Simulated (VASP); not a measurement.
Write the native input for VASP 6.6.1 that does the following.

```yaml
Task: electric field gradients
Functional: PBE
Potentials_or_basis: VASP PAW PBE potentials, release 64 (H)
Cutoff: 520 eV
k_mesh: 20 × 20 × 20
Occupations: fermi-dirac, width 0.05 eV
Spin: no spin polarisation
Dipole_correction: no
Further_INCAR_settings: ALGO = Normal; EDIFF = 1e-08; NBANDS = 6
```

The structure of H lies in POSCAR:

```
H
1.0
    0.0000000000      1.1264061985      1.1264061985
    1.1264061985      0.0000000000      1.1264061985
    1.1264061985      1.1264061985      0.0000000000
H
1
Direct
    0.0000000000      0.0000000000      0.0000000000
```

This cell differs from its parent crystal: volume scaled by 0.96.

These files were run (other wordings do the same):

INCAR

```
SYSTEM = H
PREC = Accurate
ENCUT = 520
EDIFF = 1E-8
ISMEAR = -1
SIGMA = 0.05
LREAL = .False.
LASPH = .True.
NELM = 60
ALGO = Normal
ISIF = 2
LWAVE = .False.
LCHARG = .False.
GGA = PE
LEFG = .True.
NBANDS = 6
```

KPOINTS

```
Automatic mesh
0
Gamma
  20 20 20
  0 0 0
```

Potentials or basis: VASP PAW PBE potentials, release 64 (H).

Run with:

```sh
$ cat potpaw_PBE.64/H/POTCAR > POTCAR
$ mpirun -np 1 vasp_std > vasp.out
```

It gave:

```yaml
Pressure: 3.9 GPa
```

Caveat: without QUAD_EFG the Cq values of the log hold for a quadrupole moment of 1 mb, not for the nuclei.

Wall time 2.1 s on 1 thread of Intel Xeon 6975P-C, with other jobs on the host, peak memory 0.1 GiB.
